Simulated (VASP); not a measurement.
# Mg2C in VASP: notebook, part 2 of 2

VASP 6.6.1. Earlier steps stand in the parts before.

### 3 Single point, PBE, collinear spin

Input file INCAR:

```
SYSTEM = Mg2C
PREC = Accurate
ENCUT = 520
EDIFF = 1E-6
ISMEAR = 0
SIGMA = 0.1
LREAL = .FALSE.
LASPH = .TRUE.
NELM = 200
ALGO = Normal
ISIF = 2
LWAVE = .FALSE.
LCHARG = .FALSE.
ISPIN = 2
MAGMOM = 0 0 1
LORBIT = 11
LDIPOL = .TRUE.
IDIPOL = 3
DIPOL = 0.5 0.5 0.303
GGA = PE
NBANDS = 15
GGA_COMPAT = .FALSE.
NELMDL = -8
```

Input file KPOINTS:

```
Automatic mesh
0
G
  6 6 1
  0 0 0
```

Input file POSCAR:

```
Mg2C
1.0
    3.5483990182      0.0000000000      0.0000000000
   -1.7741995091      3.0730036925      0.0000000000
    0.0000000000      0.0000000000     28.0296612000
Mg C
2 1
Direct
    0.3333333333      0.6666666667      0.2715479518
    0.6666666667      0.3333333333      0.3349524222
    0.0000000000      0.0000000000      0.3032501870
```

Potentials or basis: VASP PAW PBE potentials, release 64 (Mg, C).

Run with:

```bash
$ cat potpaw_PBE.64/Mg/POTCAR potpaw_PBE.64/C/POTCAR > POTCAR
$ mpirun -np 1 vasp_std > vasp.out
```

OUTCAR:

```text
SYSTEM = Mg2C
   PREC = Accurate
   ENCUT = 520
   EDIFF = 1E-6
   ISMEAR = 0
   LREAL = .FALSE.
   LASPH = .TRUE.
   NELM = 200
   ISIF = 2
   ISPIN = 2
   LORBIT = 11
   GGA = PE
   NELMDL = -8

 ion  position               nearest neighbor table
   1  0.333  0.667  0.272-   3 2.23   3 2.23   3 2.23   2 2.71   2 2.71   2 2.71
   2  0.667  0.333  0.335-   3 2.23   3 2.23   3 2.23   1 2.71   1 2.71   1 2.71
   3  0.000  0.000  0.303-   2 2.23   1 2.23   2 2.23   1 2.23   2 2.23   1 2.23

  LATTYP: Found a hexagonal cell.
 ALAT       =     3.5483990182
 C/A-ratio  =     7.8992416175

  Lattice vectors:

 A1 = (   3.5483990182,   0.0000000000,   0.0000000000)
 A2 = (  -1.7741995091,   3.0730036925,   0.0000000000)
 A3 = (   0.0000000000,   0.0000000000,  28.0296612000)

Analysis of symmetry for initial positions (statically):
=====================================================================
 Subroutine PRICEL returns:
 Original cell was already a primitive cell.

 Routine SETGRP: Setting up the symmetry group for a
 hexagonal supercell.
[... 440 lines left out ...]

  FORCE on cell =-STRESS in cart. coord.  units (eV):
  Direction    XX          YY          ZZ          XY          YZ          ZX
  --------------------------------------------------------------------------------------
  -------------------------------------------------------------------------------------
  Total        0.0273002      0.0273002     -0.0530660      0.0000000      0.0000000     -0.0000000
  in kB        0.1431077      0.1431077     -0.2781721      0.0000000      0.0000000     -0.0000000
  external PRESSURE =       0.0026811 kB  Pullay stress =       0.0000000 kB

 VOLUME and BASIS-vectors are now :
 -----------------------------------------------------------------------------
  energy-cutoff  :      520.00
  volume of cell :      305.64
      direct lattice vectors                 reciprocal lattice vectors
     3.548399018  0.000000000  0.000000000     0.281817235  0.162707256  0.000000000
    -1.774199509  3.073003692  0.000000000     0.000000000  0.325414513  0.000000000
     0.000000000  0.000000000 28.029661200     0.000000000  0.000000000  0.035676493

 POSITION                                       TOTAL-FORCE (eV/Angst)
 -----------------------------------------------------------------------------------
     -0.00000      2.04867      7.61140         0.000000     -0.000000      0.008684
      1.77420      1.02433      9.38860        -0.000000      0.000000     -0.008684
      0.00000      0.00000      8.50000        -0.000000      0.000000     -0.000000
 -----------------------------------------------------------------------------------
    total drift:                               -0.000000      0.000000     -0.000084

  FREE ENERGIE OF THE ION-ELECTRON SYSTEM (eV)
  ---------------------------------------------------
  free  energy   TOTEN  =       -10.4023696417 eV

  energy  without entropy=      -10.3927907848  energy(sigma->0) =      -10.39758021

 vacuum level on the upper side and lower side of the slab         0.999         0.998

 total charge

# of ion       s       p       d       tot
------------------------------------------
    1        0.199   0.160   0.041   0.400
    2        0.199   0.160   0.041   0.400
    3        0.872   1.425   0.000   2.297
--------------------------------------------------
tot          1.270   1.746   0.082   3.097

 magnetization (x)

# of ion       s       p       d       tot
------------------------------------------
    1        0.000   0.001   0.000   0.001
    2        0.000   0.001   0.000   0.001
    3        0.001   0.003   0.000   0.004
--------------------------------------------------
tot          0.001   0.005   0.000   0.006
```

Wall time 3.2 min (1 thread of Intel Xeon 8481C, shared host); peak memory 0.54 GiB.

Results:

```
Free energy                                           : -10.4024 eV
Largest force                                         : 0.009 eV/Å
Net moment                                            : 0.05 μB per cell
Valence electrons inside the program's atomic spheres : Mg 0.40; C 2.30
```

Forces in eV/Å, atoms in the order of the input:
```
Mg   0.000  0.000  0.009
Mg   0.000  0.000 -0.009
C    0.000  0.000  0.000
```

Levels at points of the mesh, in eV from the Fermi level:
Spin up:
```tsv
k point	band 1	band 2	band 3	band 4	band 5	band 6	band 7	band 8
(0.00, 0.00, 0.00)	-10.36	-3.54	-0.69	0.15	0.15	1.28	2.53	2.91
(0.50, 0.00, 0.00)	-8.89	-4.20	-1.26	-0.75	1.46	2.77	3.13	4.51
```
Spin down:
```csv
k point,band 2,band 3,band 4,band 5,band 6,band 7
"(0.00, 0.00, 0.00)",-3.52,-0.62,0.16,0.16,1.33,2.46
"(0.50, 0.00, 0.00)",-4.19,-1.26,-0.74,1.52,2.83,3.21
```

### 4 Single point, PBE

This run uses another cell than the first one.

Input file INCAR:

```
PREC     = Accurate       # precision mode
ENCUT    = 520            # plane-wave cutoff, eV
EDIFF    = 1E-6           # SCF threshold, eV
ISMEAR   = 0              # smearing method
SIGMA    = 0.1            # smearing width, eV
LREAL    = F              # projectors in reciprocal space
LASPH    = T              # aspherical terms in the spheres
NELM     = 120            # most SCF steps
ALGO     = Normal         # electronic algorithm
ISIF     = 2              # what is computed and relaxed
LWAVE    = F              # write WAVECAR
LCHARG   = T              # write CHGCAR
LDIPOL   = T            
IDIPOL   = 3            
DIPOL    = 0.5 0.5 0.500
GGA      = PE             # functional
LELF     = T              # ELF
LVHAR    = T            
LVACPOTAV= T            
NBANDS   = 11             # bands
GGA_COMPAT= F            
NELMDL   = -8
```

Input file KPOINTS:

```
regular mesh
0
Gamma
  6 6 1
```

Input file POSCAR:

```
Mg2C
1.0
    2.7952542400      0.0000000000      0.0000000000
   -1.3976271200      2.4207611800      0.0000000000
    0.0000000000      0.0000000000     17.0000000000
Mg C
2 1
Direct
    0.3333333300      0.6666666700      0.4377991000
    0.6666666700      0.3333333300      0.5622009000
    0.0000000000      0.0000000000      0.5000000000
```

Run with:

```bash
$ cat potpaw_PBE.64/Mg/POTCAR potpaw_PBE.64/C/POTCAR > POTCAR
$ mpirun -np 1 vasp_std > vasp.out
```

Run time: 20 s. Hardware: 1 thread of Intel Xeon 8481C, shared host; peak memory 0.24 GiB.

It converged, with:

```yaml
Free_energy: -7.1653 eV
Largest_force: 4.007 eV/Å
Band_gap_on_the_k_mesh: zero (bands 4 and 5 overlap by 0.55 eV)
```

Forces on the atoms (eV/Å):
```
Mg   0.000  0.000 -4.007
Mg   0.000  0.000  4.007
C    0.000  0.000  0.000
```

Levels at points of the mesh, in eV from the Fermi level:
| k point | band 2 | band 3 | band 4 | band 5 | band 6 | band 7 |
| --- | --- | --- | --- | --- | --- | --- |
| (0.00, 0.00, 0.00) | -6.26 | -2.41 | -0.10 | 1.32 | 1.32 | 2.87 |
| (0.50, 0.00, 0.00) | -5.85 | -2.73 | -0.16 | 1.62 | 3.42 | 3.54 |

Caveat: the k points lie up to 0.43 Å⁻¹ apart, too coarse for converged energies and pressures of a metal.

### 5 Single point, PBE

This run uses another cell than the first one.

Input file INCAR:

```
SYSTEM = Mg2C
PREC = Accurate
ENCUT = 520
EDIFF = 1E-6
ISMEAR = 0
SIGMA = 0.1
LREAL = .False.
LASPH = .True.
NELM = 120
ALGO = Normal
ISIF = 2
LWAVE = .False.
LCHARG = .False.
LDIPOL = .True.
IDIPOL = 3
DIPOL = 0.5 0.5 0.500
GGA = PE
NBANDS = 11
GGA_COMPAT = .False.
NELMDL = -8
```

Input file KPOINTS:

```
Automatic mesh
0
Gamma
  6 6 1
  0 0 0
```

POSCAR is that of step 4.

Run with:

```bash
$ cat potpaw_PBE.64/Mg/POTCAR potpaw_PBE.64/C/POTCAR > POTCAR
$ mpirun -np 1 vasp_std > vasp.out
```

It took 16 s on 1 thread of Intel Xeon 8481C, shared host; peak memory 0.23 GiB.

Results (log left out):

```yaml
Free_energy: -7.1653 eV
Largest_force: 4.007 eV/Å
Band_gap_on_the_k_mesh: zero (bands 4 and 5 overlap by 0.55 eV)
```

Forces on the atoms (eV/Å):
```
Mg   0.000  0.000 -4.007
Mg   0.000  0.000  4.007
C    0.000  0.000  0.000
```

Levels at points of the mesh, in eV from the Fermi level:
| k point | band 2 | band 3 | band 4 | band 5 | band 6 | band 7 |
| --- | --- | --- | --- | --- | --- | --- |
| (0.00, 0.00, 0.00) | -6.26 | -2.41 | -0.10 | 1.32 | 1.32 | 2.87 |
| (0.50, 0.00, 0.00) | -5.85 | -2.73 | -0.16 | 1.62 | 3.42 | 3.54 |

Caveat: the k points lie up to 0.43 Å⁻¹ apart, too coarse for converged energies and pressures of a metal.

### 6 Single point, PBE, collinear spin

This run uses another cell than the first one.

Input file INCAR:

```
  PREC = Accurate
  ENCUT = 520
  EDIFF = 1E-6
  ISMEAR = 0
  SIGMA = 0.1
  LREAL = False
  LASPH = True
  NELM = 200
  ALGO = Normal
  ISIF = 2
  LWAVE = False
  LCHARG = False
  ISPIN = 2
  MAGMOM = 0 0 1
  LORBIT = 11
  LDIPOL = True
  IDIPOL = 3
  DIPOL = 0.5 0.5 0.500
  GGA = PE
  NBANDS = 15
  GGA_COMPAT = False
  NELMDL = -8
```

Input file KPOINTS:

```
regular mesh
0
Gamma
  6 6 1
```

POSCAR is that of step 5.

Potentials or basis: VASP PAW PBE potentials, release 64 (Mg, C).

Run with:

```bash
$ cat potpaw_PBE.64/Mg/POTCAR potpaw_PBE.64/C/POTCAR > POTCAR
$ mpirun -np 1 vasp_std > vasp.out
```

Run time: 55 s. Hardware: 1 thread of Intel Xeon 8481C, shared host; peak memory 0.3 GiB.

The run converged. Its results:

```yaml
Free_energy: -7.1653 eV
Largest_force: 4.007 eV/Å
Band_gap_on_the_k_mesh: zero (filled and empty bands overlap)
Net_moment: 0.00 μB per cell
Valence_electrons_inside_the_program's_atomic_spheres: Mg 0.64; C 2.60
```

Forces on the atoms (eV/Å):
```
Mg   0.000  0.000 -4.007
Mg   0.000  0.000  4.007
C    0.000  0.000  0.000
```

Levels at points of the mesh, in eV from the Fermi level:
Spin up:
```csv
k point,band 1,band 2,band 3,band 4,band 5,band 6,band 7,band 8
"(0.00, 0.00, 0.00)",-13.24,-6.26,-2.41,-0.10,1.32,1.32,2.88,3.62
"(0.50, 0.00, 0.00)",-9.96,-5.85,-2.73,-0.16,1.62,3.42,3.54,4.91
```
Spin down:
```
           k point  band 1  band 2  band 3  band 4  band 5  band 6  band 7  band 8
(0.00, 0.00, 0.00)  -13.24   -6.26   -2.41   -0.10    1.32    1.32    2.89    3.62
(0.50, 0.00, 0.00)   -9.96   -5.85   -2.73   -0.16    1.62    3.42    3.54    4.91
```

Caveat: the k points lie up to 0.43 Å⁻¹ apart, too coarse for converged energies and pressures of a metal.

### 7 Overview

```csv
spin,cell,gap on the mesh (eV),moment (μB),largest force (eV/Å)
off,"a = 3.548, b = 3.548, c = 28.030 Å, angles 90.0, 90.0, 120.0°, 3 atoms, atomic positions A",none,-,0.02
collinear,"a = 3.548, b = 3.548, c = 28.030 Å, angles 90.0, 90.0, 120.0°, 3 atoms, atomic positions A",none,0.05,0.01
off,"a = 2.795, b = 2.795, c = 17.000 Å, angles 90.0, 90.0, 120.0°, 3 atoms, atomic positions B",none,-,4.01
collinear,"a = 2.795, b = 2.795, c = 17.000 Å, angles 90.0, 90.0, 120.0°, 3 atoms, atomic positions B",none,0.00,4.01
```

Alike in all rows: task single point; level PBE; potentials or basis VASP PAW PBE potentials, release 64 (Mg, C); k mesh 6 × 6 × 1; cutoff (eV) 520; smearing gaussian 0.1 eV.

Caveats: some runs use coarse meshes.

Absolute energies hang on the potentials; compare differences alone.
